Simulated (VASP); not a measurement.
A run of VASP 6.6.1 is set up as follows.

INCAR

```
SYSTEM = AlN
ALGO = Normal ; DIPOL = 0.5 0.5 0.409
EDIFF = 1E-6 ; ENCUT = 520
GGA = PE ; GGA_COMPAT = .FALSE.
IDIPOL = 3 ; ISIF = 2
ISMEAR = 0 ; IVDW = 12
LASPH = .TRUE. ; LCHARG = .FALSE.
LDIPOL = .TRUE. ; LREAL = .FALSE.
LWAVE = .FALSE. ; NBANDS = 16
NELM = 120 ; NELMDL = -8
PREC = Accurate ; SIGMA = 0.05
```

KPOINTS

```
k-points
0
G
  9 9 1
  0 0 0
```

File POSCAR:

```
AlN
1.0
    3.1210849907      0.0000000000      0.0000000000
   -1.5605424954      2.7029388893      0.0000000000
    0.0000000000      0.0000000000     17.5000000000
Al N
2 2
Direct
    0.3333333333      0.6666666667      0.2571428571
    0.7777777778      0.2222222222      0.5600000000
    0.6666666667      0.3333333333      0.2571428571
    0.4444444444      0.5555555556      0.5600000000
```

Potentials or basis: VASP PAW PBE potentials, release 64 (Al, N).

The run is started by

```sh
$ cat potpaw_PBE.64/Al/POTCAR potpaw_PBE.64/N/POTCAR > POTCAR
$ mpirun -np 1 vasp_std > vasp.out
```

(1) Predict the dispersion energy per atom.

(2) Estimate the largest force.

(3) Estimate the band gap on the k mesh.

Results:

(1) -0.105 eV.

(2) 0.035 eV/Å.

(3) 2.61 eV, indirect (least direct gap 3.33 eV).

Cost: the PBE+D3(BJ) single point behind this (4 atoms in its input) took 47 s of wall time on one MPI rank of Intel Xeon 6975P-C (Granite Rapids). The host was shared with other jobs.
